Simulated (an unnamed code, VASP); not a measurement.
## Al2Ru: VASP beside the unnamed code

The input INCAR:

```
  PREC = Accurate
  ENCUT = 520
  EDIFF = 1E-7
  ISMEAR = 0
  SIGMA = 0.03
  LREAL = False
  LASPH = True
  NELM = 80
  ALGO = Normal
  ISIF = 2
  LWAVE = False
  LCHARG = False
  NBANDS = 29
```

The input KPOINTS:

```
Automatic mesh
0
Gamma
  10 10 10
```

File POSCAR:

```
Al2Ru
1.0
    0.0000000000      3.9049449946      4.2930005655
    2.4436392532      0.0000000000      4.2930005655
    2.4436392532      3.9049449946      0.0000000000
Al Ru
4 2
Direct
    0.0788992938      0.4211007062      0.0788992938
    0.4211007062      0.0788992938      0.4211007062
    0.1711007062      0.8288992938      0.1711007062
    0.8288992938      0.1711007062      0.8288992938
    0.7500000000      0.7500000000      0.7500000000
    0.5000000000      0.5000000000      0.5000000000
```

Input for the unnamed code:

```yaml
crystal:
  lattice:
    - [0.0, 3.9049449946, 4.2930005655]
    - [2.4436392532, 0.0, 4.2930005655]
    - [2.4436392532, 3.9049449946, 0.0]
  atoms:
    - { symbol: Al, position: [0.0788992938, 0.4211007062, 0.0788992938] }
    - { symbol: Al, position: [0.4211007062, 0.0788992938, 0.4211007062] }
    - { symbol: Al, position: [0.1711007062, 0.8288992938, 0.1711007062] }
    - { symbol: Al, position: [0.8288992938, 0.1711007062, 0.8288992938] }
    - { symbol: Ru, position: [0.75, 0.75, 0.75] }
    - { symbol: Ru, position: [0.5, 0.5, 0.5] }
basis:
  ecutwfc: 420
kpoints:
  mp_grid: { grid: [10, 10, 10] }
hamiltonian:
  xc: lda
  pseudopotentials: { kind: paw, paw: { folder: soft_1 } }
scf:
  occupations: { method: gaussian, width: 0.03 }
output:
  forces: true
  stress: true
  eigenvalues: true
  write_density: true
  write_potential: true
  elf: true
  volumetric_format: npy
```

Change from the starting cell: volume 13.655 Å^3 an atom, stretch along a over the lengths across it, relative to the relaxed cell 1.0621.

Alike in both runs: task single point; functional LDA; k mesh 10 × 10 × 10; occupations gaussian, width 0.03 eV; no spin polarisation.

```csv
,VASP,unnamed code
version,VASP 6.6.1,unnamed code
potentials or method,"VASP PAW LDA potentials, release 64 (Al, Ru_pv)","scalar-relativistic, plane waves, PAW"
plane-wave cutoff (eV),520,420
valence electrons in the cell,40,44
```

```csv
,VASP,unnamed code,unnamed code less VASP
gap on the k mesh at the Fermi level (eV),0.34,0.34,+0.002
least direct gap on the mesh (eV),1.18,1.17,-0.001
pressure (GPa),-2.8,-3.3,-0.43
"traceless stress, the component that is largest in VASP (GPa)",-10.84,-10.82,+0.026
rms of the force components (eV/Å),0.131,0.136,+0.0044
```

The unnamed code warns that its potentials were made for another functional, while VASP's fit it. LDA's correlation is that of Perdew and Zunger in VASP and of Perdew and Wang (1992) in the unnamed code. Atom by atom the forces differ by 0.004 eV/Å (rms over components). VASP's potentials hold 40 valence electrons a cell and the unnamed code's 44, so a difference there can come from the potentials and not from the codes.

Cost of the runs:

|  | VASP | unnamed code |
| --- | --- | --- |
| wall time | not given | 15 s |
| run on | 1 core | 4 threads |
| processor | Intel Xeon Platinum 8488C (Sapphire Rapids) | Arm Neoverse N1 |
| launch command | `mpirun -np 1 vasp_std > vasp.out` | `dft run input.yaml --threads 4 --pin off --max-ram 8192MiB --backend cpu --events-out ev --progress --plain --runs-dir out` |

Each run was timed once on a shared host, so it is rough. A time includes anything else that the run computed. The unnamed code was a development build.
